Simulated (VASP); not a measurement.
# La14SnO24 (a cell with a defect) in VASP: single point with PBE0

Aim: the single point of La14SnO24 (a cell with a defect) with PBE0.

Program: VASP 6.6.1. These are calculated values, not measurements. Logs are shortened: lines on timing, memory, paths and dates and some standing lists are left out, and cuts for length are marked.

## Step 1: The cell of the first run

The cell holds a defect, 39 atoms: a = 7.881 Å, b = 7.881 Å, c = 12.376 Å, α = 90.00°, β = 90.00°, γ = 120.00°.

## Step 2: Single point, PBE0

POSCAR reads:

```
La14SnO24
1.0
    7.8811453700     -0.0000000600      0.0000000000
   -3.9405726400      6.8252721300      0.0000000000
    0.0000000000      0.0000000000     12.3757188400
La O Sn
14 24 1
Direct
    0.3317163800      0.1501958100      0.3715881200
    0.1592522300      0.3190877800      0.1095342400
    0.3439352900      0.1700882700      0.8713103600
    0.1479653000      0.8178760000      0.1314687100
    0.3384378600      0.6774562300      0.8985556200
    0.1802319900      0.8608449300      0.6197006700
    0.8178954600      0.1501899700      0.3715869000
    0.6653385200      0.3312548300      0.1164775300
    0.8255749800      0.1700862500      0.8713090600
    0.6675309700      0.3356399200      0.6240850000
    0.8270608900      0.6546903400      0.3761119900
    0.6693311600      0.8178724400      0.1314711200
    0.8351508900      0.6708793700      0.8768582900
    0.6800296700      0.8608400400      0.6197002100
    0.3179723200      0.1609572800      0.1745161500
    0.1783293200      0.3572400200      0.3434008600
   -0.0269706400     -0.0533597500      0.0138487300
    0.3348065000      0.1666550500      0.6893603100
    0.1664483700      0.3334761600      0.9104389300
    0.0193385900      0.0392618200      0.4966567300
    0.3302400000      0.6610572600      0.0978110600
    0.1519405800      0.8273788000      0.3217601900
   -0.0471122000      0.5092360800      0.0007775500
    0.3212387800      0.6430538800      0.6242119000
    0.1804711700      0.8237964100      0.8136886400
   -0.0304333700      0.4603658100      0.4977384400
    0.8424005900      0.1609516000      0.1745157600
    0.6605374300      0.3216524100      0.3132811600
    0.5157888600      0.0321601600     -0.0191679700
    0.8312741900      0.1666535800      0.6893585800
    0.6724080000      0.3453903000      0.8141871800
    0.5249210700      0.0504102700      0.5094011500
    0.8264861400      0.6535465500      0.1904790200
    0.6748617100      0.8273752300      0.3217617200
    0.5557718000      0.5092364200      0.0007769000
    0.8457713400      0.6921227200      0.6608683400
    0.6427444600      0.8237968100      0.8136870700
    0.4902262100      0.4603652400      0.4977396300
    0.2186872200      0.4379426400      0.5059964100
```

INCAR.step1 reads:

```
SYSTEM = La14SnO24
PREC = Accurate ; ENCUT = 520
EDIFF = 1E-5 ; ISMEAR = -1
SIGMA = 0.01 ; LREAL = Auto
LASPH = .True. ; NELM = 200
ALGO = Normal ; ISIF = 2
LWAVE = .True. ; LCHARG = .False.
GGA = PE ; NELECT = 314.0
NBANDS = 181 ; GGA_COMPAT = .False.
LMAXMIX = 6
```

INCAR.step2 reads:

```
SYSTEM = La14SnO24
PREC = Accurate ; ENCUT = 520
EDIFF = 1E-6 ; ISMEAR = -1
SIGMA = 0.01 ; LREAL = Auto
LASPH = .True. ; NELM = 200
ALGO = Normal ; ISIF = 2
LWAVE = .False. ; LCHARG = .False.
GGA = PE ; LHFCALC = .True.
AEXX = 0.25 ; PRECFOCK = Fast
ISTART = 1 ; NELECT = 314.0
NBANDS = 181 ; GGA_COMPAT = .False.
LMAXMIX = 6
```

KPOINTS reads:

```
regular mesh
0
Gamma
  1 1 1
  0 0 0
```

Potentials or basis: VASP PAW PBE potentials, release 64 (La, O, Sn_d).

Run with:

```
cat potpaw_PBE.64/La/POTCAR potpaw_PBE.64/O/POTCAR potpaw_PBE.64/Sn_d/POTCAR > POTCAR
cp INCAR.step1 INCAR
mpirun -np 1 vasp_gam > vasp.out
cp INCAR.step2 INCAR
mpirun -np 1 vasp_gam > vasp.out
```

OUTCAR:

```text
SYSTEM = La14SnO24
   PREC = Accurate
   ENCUT = 520
   EDIFF = 1E-6
   ISMEAR = -1
   LREAL = Auto
   LASPH = .True.
   NELM = 200
   ISIF = 2
   GGA = PE
   LHFCALC = .True.
   AEXX = 0.25
   PRECFOCK = Fast
   ISTART = 1
   NELECT = 314.0

 ion  position               nearest neighbor table
   1  0.332  0.150  0.372-  22 2.29  28 2.36  15 2.44  16 2.49  38 2.63  32 2.65  20 2.66  39 3.27
                             6 3.65
   2  0.159  0.319  0.110-  15 2.31  27 2.31  21 2.34  19 2.47  17 2.80   5 3.58
   3  0.344  0.170  0.871-  18 2.25  31 2.35  19 2.38  25 2.47  29 2.52
   4  0.148  0.818  0.131-  33 2.31  21 2.35  22 2.36  15 2.40  17 2.54  23 2.68   5 3.67
   5  0.338  0.677  0.899-  25 2.33  37 2.33  19 2.35  21 2.47  29 2.63   2 3.58   4 3.67  12 3.67

   6  0.180  0.861  0.620-  18 2.26  36 2.34  25 2.42  24 2.47  32 2.72  20 2.77   1 3.65
   7  0.818  0.150  0.372-  34 2.29  28 2.36  27 2.44  16 2.49  26 2.63  32 2.65  20 2.66  39 3.27
                            14 3.65
   8  0.665  0.331  0.116-  33 2.38  28 2.44  23 2.44  35 2.44  27 2.48  15 2.48  29 2.64
   9  0.826  0.170  0.871-  30 2.25  31 2.35  19 2.38  37 2.47  29 2.52
  10  0.668  0.336  0.624-  31 2.35  32 2.41  18 2.41  30 2.41  36 2.48  38 2.60  26 2.60
  11  0.827  0.655  0.376-  33 2.30  22 2.32  34 2.32  28 2.40  26 2.76  38 2.76
  12  0.669  0.818  0.131-  33 2.31  21 2.35  34 2.36  27 2.40  17 2.54  35 2.68   5 3.67
  13  0.835  0.671  0.877-  31 2.35  35 2.45  23 2.45  25 2.49  37 2.49  17 2.53  36 2.68
  14  0.680  0.861  0.620-  30 2.26  36 2.34  37 2.42  24 2.47  32 2.72  20 2.77   7 3.65
  15  0.318  0.161  0.175-   2 2.31   4 2.40   1 2.44   8 2.48
  16  0.178  0.357  0.343-  39 2.09   1 2.49   7 2.49
  17  0.973  0.947  0.014-  13 2.53   4 2.54  12 2.54   2 2.80
  18  0.335  0.167  0.689-   3 2.25   6 2.26  10 2.41
  19  0.166  0.333  0.910-   5 2.35   9 2.38   3 2.38   2 2.47
  20  0.019  0.039  0.497-   7 2.66   1 2.66  39 2.72  14 2.77   6 2.77
  21  0.330  0.661  0.098-   2 2.34  12 2.35   4 2.35   5 2.47
  22  0.152  0.827  0.322-   1 2.29  11 2.32   4 2.36
  23  0.953  0.509  0.001-   8 2.44  13 2.45   4 2.68
  24  0.321  0.643  0.624-  39 2.02  14 2.47   6 2.47
  25  0.180  0.824  0.814-   5 2.33   6 2.42   3 2.47  13 2.49
  26  0.970  0.460  0.498-  39 2.06  10 2.60   7 2.63  11 2.76
  27  0.842  0.161  0.175-   2 2.31  12 2.40   7 2.44   8 2.48
  28  0.661  0.322  0.313-   7 2.36   1 2.36  11 2.40   8 2.44
  29  0.516  0.032  0.981-   3 2.52   9 2.52   5 2.63   8 2.64
  30  0.831  0.167  0.689-   9 2.25  14 2.26  10 2.41
  31  0.672  0.345  0.814-   9 2.35   3 2.35  13 2.35  10 2.35
  32  0.525  0.050  0.509-  10 2.41   7 2.65   1 2.65  14 2.72   6 2.72
  33  0.826  0.654  0.190-  11 2.30   4 2.31  12 2.31   8 2.38
  34  0.675  0.827  0.322-   7 2.29  11 2.32  12 2.36
  35  0.556  0.509  0.001-   8 2.44  13 2.45  12 2.68
  36  0.846  0.692  0.661-  14 2.34   6 2.34  10 2.48  13 2.68
  37  0.643  0.824  0.814-   5 2.33  14 2.42   9 2.47  13 2.49
  38  0.490  0.460  0.498-  39 2.06  10 2.60   1 2.63  11 2.76
[... 211 lines left out ...]
  Thomas-Fermi vector in A             =   2.407130
   LORBIT       =      0    0 simple, 1 ext, 2 COOP (PROOUT), +10 PAW based schemes
   GGA     = PE    functional components
   LHFCALC =     T    Hartree Fock is set to
   PRECFOCK=fast      Normal, Fast or Accurate (Low or Medium for compatibility)
   ENCUT4O =  -1.0   cutoff for four orbital integrals eV
   NKREDX  =     1    reduce k-point grid by
   NKREDY  =     1    reduce k-point grid by
   NKREDZ  =     1    reduce k-point grid by
   AEXX    =    0.2500 exact exchange contribution
   HFSCREEN=    0.0000 screening length (either q_TF or 0.3 A-1)
   HFSCREENC=   0.0000 screening length for correlation (either q_TF or 0.3 A-1)
   ENCUTFOCK=  -1.0 apply spherical cutoff to Coloumb kernel
   IVDW    =     0    specifies the selected vdW correction
   LEPSILON=     F    determine dielectric tensor
   LRPA    =     F    only Hartree local field effects (RPA)
 non-spin polarized calculation
  energy-cutoff  :      520.00
  volume of cell :      665.70
 maximum number of plane-waves:      8979
 NGX is ok and might be reduce to    60
  NGX = 30; NGY = 30; NGZ = 48

 number of electron     313.9999981 magnetization

 Free energy of the ion-electron system (eV)
  ---------------------------------------------------
  ext. energy  EPLUGINS =         0.00000000
  ---------------------------------------------------
  free energy    TOTEN  =      -377.36022671 eV

  energy without entropy =     -377.36022671  energy(sigma->0) =     -377.36022671

 E-fermi :   4.0840     XC(G=0):  -7.9306

 val. band max:        3.7888302126   @ k =   0.0000   0.0000   0.0000
 cond. band min:       8.4815764334   @ k =   0.0000   0.0000   0.0000
 fundamental gap:      4.6927462208
 Fermi energy:         4.0839541806

 k-point     1 :       0.0000    0.0000    0.0000
  band No.  band energies     occupation
      1     -28.1767      2.00000
      2     -28.0671      2.00000
      3     -28.0355      2.00000
      4     -27.9819      2.00000
      5     -27.9638      2.00000
      6     -27.8984      2.00000
[... 161 lines left out ...]
    168      11.1561      0.00000
    169      11.1785      0.00000
 [bands above 169 left out]

------------------------ aborting loop because EDIFF is reached ----------------------------------------

  FORCE on cell =-STRESS in cart. coord.  units (eV):
  Direction    XX          YY          ZZ          XY          YZ          ZX
  --------------------------------------------------------------------------------------
  -------------------------------------------------------------------------------------
  Total       12.5992075     15.4691641     13.7182618      0.0355084     -1.0545429     -0.0008194
  in kB       30.3231327     37.2303987     33.0164160      0.0854599     -2.5380203     -0.0019721
  external PRESSURE =      33.5233158 kB  Pullay stress =       0.0000000 kB

 VOLUME and BASIS-vectors are now :
 -----------------------------------------------------------------------------
  energy-cutoff  :      520.00
  volume of cell :      665.70
      direct lattice vectors                 reciprocal lattice vectors
     7.881145370 -0.000000060  0.000000000     0.126885111  0.073257152  0.000000000
    -3.940572640  6.825272130  0.000000000     0.000000001  0.146514305  0.000000000
     0.000000000  0.000000000 12.375718840     0.000000000  0.000000000  0.080803387

 POSITION                                       TOTAL-FORCE (eV/Angst)
 -----------------------------------------------------------------------------------
      2.02245      1.02513      4.59867         0.035505      0.003134     -0.118234
     -0.00230      2.17786      1.35556        -0.000021      0.008879     -0.009830
      2.04036      1.16090     10.78309         0.071070      0.040727     -0.118571
     -2.05676      5.58223      1.62702        -0.084606     -0.050150      0.086601
     -0.00229      4.62382     11.12027         0.000087     -0.003108      0.044266
     -1.97179      5.87550      7.66924        -0.018021      0.067383      0.164062
[... 31 lines left out ...]
      2.04944      3.14212      6.15989        -0.409358     -0.094391      0.023268
     -0.00224      2.98908      6.26207        -0.001569      0.207333     -0.153131
 -----------------------------------------------------------------------------------
    total drift:                                0.000521      0.010715      0.004678

  FREE ENERGIE OF THE ION-ELECTRON SYSTEM (eV)
  ---------------------------------------------------
  free  energy   TOTEN  =      -377.3602267103 eV

  energy  without entropy=     -377.3602267103  energy(sigma->0) =     -377.36022671
```

OUTCAR.step1:

```text
SYSTEM = La14SnO24
   PREC = Accurate
   ENCUT = 520
   EDIFF = 1E-5
   ISMEAR = -1
   LREAL = Auto
   LASPH = .True.
[... 489 lines left out ...]
     -1.97179      5.87550      7.66924        -0.001120      0.002827      0.018418
[... 31 lines left out ...]
      2.04944      3.14212      6.15989         0.074881     -0.001509     -0.001871
     -0.00224      2.98908      6.26207        -0.001234     -0.024547      0.004514
 -----------------------------------------------------------------------------------
    total drift:                                0.000045      0.004370      0.011517

  FREE ENERGIE OF THE ION-ELECTRON SYSTEM (eV)
  ---------------------------------------------------
  free  energy   TOTEN  =      -300.5757226348 eV

  energy  without entropy=     -300.5757226347  energy(sigma->0) =     -300.57572263
```

OSZICAR.step1:

```text
N       E                     dE             d eps       ncg     rms          rms(c)
DAV:   1     0.663774308334E+04    0.66377E+04   -0.12101E+05   394   0.316E+03
DAV:   2     0.299405370078E+04   -0.36437E+04   -0.34807E+04   418   0.861E+02
DAV:   3     0.108067911176E+04   -0.19134E+04   -0.18652E+04   490   0.406E+02
[... 11 lines left out ...]
DAV:  15    -0.300575533637E+03   -0.51855E-03   -0.96435E-03   716   0.386E-01    0.635E-02
DAV:  16    -0.300575646958E+03   -0.11332E-03   -0.16083E-03   724   0.179E-01    0.485E-02
DAV:  17    -0.300575692806E+03   -0.45849E-04   -0.56651E-04   676   0.940E-02    0.159E-02
DAV:  18    -0.300575717278E+03   -0.24472E-04   -0.15108E-04   500   0.555E-02    0.694E-03
DAV:  19    -0.300575722635E+03   -0.53569E-05   -0.41987E-05   324   0.322E-02
   1 F= -.30057572E+03 E0= -.30057572E+03  d E =-.139890E-10
```

Wall time 37 min (1 thread of Intel Xeon 8259CL, shared host); peak memory 0.8 GiB.

Results:

* Free energy: -377.3602 eV
* Largest force: 0.480 eV/Å

Forces on the atoms (eV/Å):
```
La   0.036  0.003 -0.118
La   0.000  0.009 -0.010
La   0.071  0.041 -0.119
La  -0.085 -0.050  0.087
La   0.000 -0.003  0.044
La  -0.018  0.067  0.164
La  -0.036  0.004 -0.118
La   0.000  0.092  0.082
La  -0.071  0.041 -0.119
La   0.000 -0.049  0.133
La   0.000 -0.027 -0.227
La   0.084 -0.051  0.086
La   0.000 -0.092 -0.028
La   0.019  0.068  0.164
O   -0.014  0.006 -0.065
O   -0.001 -0.036  0.478
O    0.000 -0.011  0.001
O    0.104 -0.099 -0.010
O    0.001 -0.014  0.011
O   -0.001  0.132 -0.028
O   -0.001  0.008 -0.013
O   -0.112  0.101  0.030
O   -0.020 -0.003 -0.002
O   -0.001 -0.229 -0.369
O    0.003  0.001  0.069
O    0.410 -0.095  0.025
O    0.014  0.007 -0.065
O    0.001 -0.035  0.065
O   -0.001  0.023 -0.019
O   -0.102 -0.099 -0.009
O    0.001  0.005  0.060
O    0.000  0.043  0.014
O    0.000  0.009 -0.072
O    0.113  0.101  0.029
O    0.018 -0.004 -0.003
O    0.000  0.023 -0.087
O   -0.001  0.001  0.070
O   -0.409 -0.094  0.023
Sn  -0.002  0.207 -0.153
```

Caveat: the k points lie up to 0.92 Å⁻¹ apart, too coarse for converged energies, forces and pressures; the cell carries a net charge on a neutralising background, which shifts energy and pressure; the cell is charged against a uniform background, so pressure and absolute levels hang on convention; the PAW data sets were made with another functional, which shifts forces and pressure a little; spin-orbit coupling is left out, which moves the levels of the heavy elements.
